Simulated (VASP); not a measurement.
# Sr in VASP: single point with PBE

Aim: the single point of Sr with PBE.

Everything below comes from runs of VASP 6.6.1. Logs are shortened: lines on timing, memory, paths and dates and some standing lists are left out, and cuts for length are marked.

## Step 1: The cell of the first run

The cell holds a sublattice, 2 atoms: a = 6.055 Å, b = 6.055 Å, c = 4.522 Å, α = 90.00°, β = 90.00°, γ = 138.89°.

## Step 2: Single point, PBE

File INCAR:

```
PREC = Accurate ; ENCUT = 400
EDIFF = 1E-6 ; ISMEAR = 0
SIGMA = 0.1 ; LREAL = F
LASPH = T ; NELM = 120
ALGO = Normal ; ISIF = 2
LWAVE = F ; LCHARG = F
GGA = PE ; NBANDS = 17
GGA_COMPAT = F
```

File KPOINTS:

```
regular mesh
0
Gamma
  8 8 8
```

File POSCAR:

```
Sr
1.0
    2.1261644650     -5.6696848400      0.0000000000
    2.1261644650      5.6696848400      0.0000000000
    0.0000000000      0.0000000000      4.5218371500
Sr
2
Direct
    0.8606865500      0.1393134500      0.7500000000
    0.1393134500      0.8606865500      0.2500000000
```

Potentials or basis: VASP PAW PBE potentials, release 64 (Sr_sv).

Command:

```bash
cat potpaw_PBE.64/Sr_sv/POTCAR > POTCAR
mpirun -np 1 vasp_std > vasp.out
```

OUTCAR:

```text
PREC = Accurate
   ENCUT = 400
   EDIFF = 1E-6
   ISMEAR = 0
   LREAL = F
   LASPH = T
   NELM = 120
   ISIF = 2
   GGA = PE

 ion  position               nearest neighbor table
   1  0.861  0.139  0.750-   2 3.89   2 3.89   2 3.99   2 3.99   2 3.99   2 3.99
   2  0.139  0.861  0.250-   1 3.89   1 3.89   1 3.99   1 3.99   1 3.99   1 3.99

  LATTYP: Found a base centered orthorhombic cell.
 ALAT       =     4.2523289300
 B/A-ratio  =     2.6666257166
 C/A-ratio  =     1.0633789682

  Lattice vectors:

 A1 = (   2.1261644650,  -5.6696848400,   0.0000000000)
 A2 = (   2.1261644650,   5.6696848400,   0.0000000000)
 A3 = (   0.0000000000,   0.0000000000,   4.5218371500)

Analysis of symmetry for initial positions (statically):
=====================================================================
 Subroutine PRICEL returns:
 Original cell was already a primitive cell.

 Routine SETGRP: Setting up the symmetry group for a
 base centered orthorhombic supercell.

 Subroutine GETGRP returns: Found  8 space group operations
 (whereof  4 operations were pure point group operations)
 out of a pool of  8 trial point group operations.

The static configuration has the point symmetry C_2h.
 The point group associated with its full space group is D_2h.

Analysis of symmetry for dynamics (positions and initial velocities):
=====================================================================
 Subroutine PRICEL returns:
 Original cell was already a primitive cell.

 Routine SETGRP: Setting up the symmetry group for a
 base centered orthorhombic supercell.

 Subroutine GETGRP returns: Found  8 space group operations
 (whereof  4 operations were pure point group operations)
 out of a pool of  8 trial point group operations.

The dynamic configuration has the point symmetry C_2h.
 The point group associated with its full space group is D_2h.

 Subroutine INISYM returns: Found  8 space group operations
 (whereof  4 operations are pure point group operations),
 and found     1 'primitive' translations

----------------------------------------------------------------------------------------

                                     Primitive cell

  volume of cell :     109.0186

  direct lattice vectors                    reciprocal lattice vectors
     2.126164465 -5.669684840  0.000000000     0.235165251 -0.088188323  0.000000000
     2.126164465  5.669684840  0.000000000     0.235165251  0.088188323  0.000000000
     0.000000000  0.000000000  4.521837150     0.000000000  0.000000000  0.221149052

  length of vectors
     6.055237528  6.055237528  4.521837150     0.251157074  0.251157074  0.221149052

  position of ions in fractional coordinates (direct lattice)
     0.860686550  0.139313450  0.750000000
     0.139313450  0.860686550  0.250000000

  ion indices of the primitive-cell ions
   primitive index   ion index
                 1           1
                 2           2

----------------------------------------------------------------------------------------

 KPOINTS: regular mesh

Automatic generation of k-mesh.
 Grid dimensions read from file:
 generate k-points for:    8    8    8

 Generating k-lattice:

  Cartesian coordinates                     Fractional coordinates (reciprocal lattice)
     0.029395656 -0.011023540  0.000000000     0.125000000 -0.000000000  0.000000000
     0.029395656  0.011023540  0.000000000    -0.000000000  0.125000000  0.000000000
     0.000000000  0.000000000  0.027643632     0.000000000  0.000000000  0.125000000

  Length of vectors
     0.031394634  0.031394634  0.027643632

  Shift w.r.t. Gamma in fractional coordinates (k-lattice)
     0.000000000  0.000000000  0.000000000

 Subroutine IBZKPT returns following result:
 ===========================================

 Found    105 irreducible k-points:

 Following reciprocal coordinates:
            Coordinates               Weight
  0.000000  0.000000  0.000000      1.000000
  0.125000  0.000000  0.000000      4.000000
  0.250000  0.000000  0.000000      4.000000
  0.375000 -0.000000  0.000000      4.000000
  0.500000  0.000000  0.000000      2.000000
  0.125000  0.125000  0.000000      2.000000
[... 16 lines left out ...]
  0.125000  0.000000  0.125000      8.000000
  0.250000  0.000000  0.125000      8.000000
 [... further k-points ...]
   k-points           NKPTS =    105   k-points in BZ     NKDIM =    105   number of bands    NBANDS=     17
   number of dos      NEDOS =    301   number of ions     NIONS =      2
   total plane-waves  NPLWV =  48000
   dimension x,y,z NGX =    40 NGY =   40 NGZ =   30
   dimension x,y,z NGXF=    80 NGYF=   80 NGZF=   60
   ions per type =               2
   NGX,Y,Z   is equivalent  to a cutoff of  10.98, 10.98, 11.03 a.u.
   NGXF,Y,Z  is equivalent  to a cutoff of  21.96, 21.96, 22.06 a.u.
 SYSTEM =  unknown system
   PREC   = accura    normal or accurate (medium, high low for compatibility)
   ISTART =      0    job   : 0-new  1-cont  2-samecut
   ICHARG =      2    charge: 1-file 2-atom 10-const
   ISPIN  =      1    spin polarized calculation?
   LNONCOLLINEAR =      F non collinear calculations
   LSORBIT =      F    spin-orbit coupling
   LASPH  =      T    aspherical Exc in radial PAW
   ENCUT  =  400.0 eV  29.40 Ry    5.42 a.u.   9.87  9.87  7.37*2*pi/ulx,y,z
   NELM   =    120;   NELMIN=  2; NELMDL= -5     # of ELM steps
   EDIFF  = 0.1E-05   stopping-criterion for ELM
   LREAL  =      F    real-space projection
   EDIFFG = 0.1E-04   stopping-criterion for IOM
   NSW    =      0    number of steps for IOM
   IBRION =     -1    ionic relax: 0-MD 1-quasi-New 2-CG
   NFREE  =      0    steps in history (QN), initial steepest desc. (CG)
   ISIF   =      2    stress and relaxation
   ISYM   =      2    0-nonsym 1-usesym 2-fastsym
   POTIM  = 0.5000    time-step for ionic-motion
   TEBEG  =    0.0;   TEEND  =   0.0 temperature during run
   PSTRESS=    0.0 pullay stress
   NELECT =      20.0000    total number of electrons
   NUPDOWN=      -1.0000    fix difference up-down
   EMIN   =  10.00;   EMAX   =-10.00  energy-range for DOS
   EFERMI =   0.00;   METHOD = LEGACY
   ISMEAR =     0;   SIGMA  =   0.10  broadening in eV -4-tet -1-fermi 0-gaus
   EFERMI_NEDOS =   21; number of points for ismear=-14 and -15
   IALGO  =     38    algorithm
   IMIX   =      4    mixing-type and parameters
     AMIX     =   0.40;   BMIX     =  1.00
     AMIX_MAG =   1.60;   BMIX_MAG =  1.00
  volume/ion in A,a.u.               =      54.51       367.85
  Fermi-wavevector in a.u.,A,eV,Ry     =   0.930218  1.757857 11.773189  0.865305
  Thomas-Fermi vector in A             =   2.056583
   LORBIT       =      0    0 simple, 1 ext, 2 COOP (PROOUT), +10 PAW based schemes
   GGA     = PE    functional components
   LHFCALC =     F    Hartree Fock is set to
   AEXX    =    0.0000 exact exchange contribution
   IVDW    =     0    specifies the selected vdW correction
   LEPSILON=     F    determine dielectric tensor
   LRPA    =     F    only Hartree local field effects (RPA)
 non-spin polarized calculation
 Gauss-broadening in eV      SIGMA  =   0.10
  energy-cutoff  :      400.00
  volume of cell :      109.02
 maximum number of plane-waves:      1997
   NGX = 19   NGY = 19   NGZ = 15

 number of electron      19.9999999 magnetization

 Free energy of the ion-electron system (eV)
  ---------------------------------------------------
  ext. energy  EPLUGINS =         0.00000000
  ---------------------------------------------------
  free energy    TOTEN  =        -2.85570817 eV

  energy without entropy =       -2.84166863  energy(sigma->0) =       -2.84868840

 E-fermi :   1.4653     XC(G=0):  -7.3559

 val. band max:        1.4531969100   @ k =   0.3750   0.2500   0.2500
 cond. band min:       1.5088010982   @ k =   0.3750  -0.0000   0.0000
 fundamental gap:      0.0556041882
 Fermi energy:         1.4653020678

 k-point     1 :       0.0000    0.0000    0.0000
  band No.  band energies     occupation
      1     -35.0889      2.00000
      2     -35.0501      2.00000
      3     -17.2364      2.00000
      4     -17.0972      2.00000
      5     -17.0352      2.00000
      6     -16.9778      2.00000
[... 9 lines left out ...]
     16       4.7104      0.00000
     17       5.2793      0.00000

 k-point     2 :       0.1250    0.0000    0.0000
  band No.  band energies     occupation
      1     -35.0869      2.00000
      2     -35.0506      2.00000
      3     -17.2306      2.00000
      4     -17.0907      2.00000
      5     -17.0559      2.00000
      6     -16.9928      2.00000
[... 9 lines left out ...]
     16       4.8957      0.00000
     17       5.1626      0.00000

 k-point     3 :       0.2500    0.0000    0.0000
  band No.  band energies     occupation
      1     -35.0819      2.00000
      2     -35.0522      2.00000
      3     -17.2180      2.00000
      4     -17.1013      2.00000
      5     -17.0730      2.00000
      6     -17.0249      2.00000
[... 9 lines left out ...]
     16       4.3526      0.00000
     17       4.9715      0.00000

 k-point     4 :       0.3750   -0.0000    0.0000
  band No.  band energies     occupation
      1     -35.0758      2.00000
      2     -35.0548      2.00000
      3     -17.2095      2.00000
      4     -17.1448      2.00000
      5     -17.0510      2.00000
      6     -17.0470      2.00000
[... 9 lines left out ...]
     16       4.4302      0.00000
     17       5.0254      0.00000
[... 343 lines left out ...]
      1     -35.0871      2.00000
      2     -35.0512      2.00000
      3     -17.2250      2.00000
      4     -17.0999      2.00000
      5     -17.0324      2.00000
      6     -16.9793      2.00000
[... 9 lines left out ...]
     16       4.3893      0.00000
     17       5.6315      0.00000

 k-point    23 :       0.1250    0.0000    0.1250
  band No.  band energies     occupation
      1     -35.0853      2.00000
      2     -35.0517      2.00000
      3     -17.2202      2.00000
      4     -17.0948      2.00000
      5     -17.0512      2.00000
      6     -16.9969      2.00000
[... 9 lines left out ...]
     16       4.6117      0.00000
     17       5.2351      0.00000

 k-point    24 :       0.2500    0.0000    0.1250
  band No.  band energies     occupation
      1     -35.0805      2.00000
      2     -35.0530      2.00000
      3     -17.2094      2.00000
      4     -17.1080      2.00000
      5     -17.0659      2.00000
      6     -17.0315      2.00000
[... 9 lines left out ...]
     16       4.2756      0.00000
     17       5.0995      0.00000

 [... further k-points ...]

------------------------ aborting loop because EDIFF is reached ----------------------------------------

  FORCE on cell =-STRESS in cart. coord.  units (eV):
  Direction    XX          YY          ZZ          XY          YZ          ZX
  --------------------------------------------------------------------------------------
  -------------------------------------------------------------------------------------
  Total       -0.2617581      1.3819895      0.2872980      0.0000000     -0.0000000      0.0000000
  in kB       -3.8468921     20.3102199      4.2222362      0.0000000     -0.0000000      0.0000000
  external PRESSURE =       6.8951880 kB  Pullay stress =       0.0000000 kB

 VOLUME and BASIS-vectors are now :
 -----------------------------------------------------------------------------
  energy-cutoff  :      400.00
  volume of cell :      109.02
      direct lattice vectors                 reciprocal lattice vectors
     2.126164465 -5.669684840  0.000000000     0.235165251 -0.088188323  0.000000000
     2.126164465  5.669684840  0.000000000     0.235165251  0.088188323  0.000000000
     0.000000000  0.000000000  4.521837150     0.000000000  0.000000000  0.221149052

 POSITION                                       TOTAL-FORCE (eV/Angst)
 -----------------------------------------------------------------------------------
      2.12616     -4.08996      3.39138         0.000000     -0.185658      0.000000
      2.12616      4.08996      1.13046         0.000000      0.185658     -0.000000
 -----------------------------------------------------------------------------------
    total drift:                                0.000000      0.000000     -0.000000

  FREE ENERGIE OF THE ION-ELECTRON SYSTEM (eV)
  ---------------------------------------------------
  free  energy   TOTEN  =        -2.8557081658 eV

  energy  without entropy=       -2.8416686292  energy(sigma->0) =       -2.84868840
```

Wall time 3.1 min (1 thread of Intel Xeon 8259CL, shared host); peak memory 0.28 GiB.

Results:

```yaml
Free_energy: -2.8557 eV
Pressure: 0.7 GPa
Largest_force: 0.186 eV/Å
Band_gap_on_the_k_mesh: zero (bands 10 and 11 overlap by 0.49 eV)
```

Forces on the atoms (eV/Å):
```
Sr   0.000 -0.186  0.000
Sr   0.000  0.186  0.000
```

Stress tensor (GPa, compression positive):
```
-0.38  0.00  0.00
 0.00  2.03  0.00
 0.00  0.00  0.42
```

The gap in the log of VASP goes by the Fermi energy; the results here count the filled bands.